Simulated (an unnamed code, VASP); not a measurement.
**Ga: VASP beside the unnamed code**

```
Ga
1.0
     1.45000   -4.06500    0.00181
     1.45000    4.06500    0.00181
     0.00396    0.00000    3.17000
Ga
2
Cartesian
  1.4510 -2.9837 0.7943
  1.4530 2.9837 2.3793
```

Change from the starting cell: strain +0.0025 x Voigt [0, 0, 0, 0, 1, 0], atoms carried along.

Alike in both runs: task single point; functional PBEsol; k mesh 18 × 18 × 16; occupations gaussian, width 0.15 eV; no spin polarisation.

|  | VASP | unnamed code |
| --- | --- | --- |
| version | VASP 6.6.1 | unnamed code |
| potentials or method | VASP PAW PBE potentials, release 64 (Ga_d) | scalar-relativistic, plane waves, PAW |
| plane-wave cutoff (eV) | 520 | 420 |
| valence electrons in the cell | 26 | 26 |

```csv
,VASP,unnamed code,unnamed code less VASP
gap on the k mesh at the Fermi level (eV),none,none,-
pressure (GPa),-1.9,-1.9,-0.01
"traceless stress, the component that is largest in VASP (GPa)",-1.95,-1.95,0.000
rms of the force components (eV/Å),0.115,0.115,-0.0001
```

VASP's potentials were made for PBE, not for PBEsol. Atom by atom the forces differ by 0.000 eV/Å (rms over components). A gap of «none» marks a metal or a gap that the smearing closes. With one functional, cell and mesh, what is left measures potentials, basis and numerics.

How long it took:

|  | VASP | unnamed code |
| --- | --- | --- |
| wall time | not given | 52 s |
| run on | 1 core | 1 thread |
| processor | Intel Xeon Platinum 8259CL (Skylake/Cascade Lake) | Arm Neoverse V1 |
| launch command | `mpirun -np 1 vasp_std > vasp.out` | `dft run input.yaml --threads 1 --pin off --max-ram 2560MiB --backend cpu --events-out ev --progress --plain --runs-dir out` |

Each time is that of a single run on a shared host, so it is rough. A time includes anything else that the run computed. The unnamed code was a development build. These times show the scale of the cost.
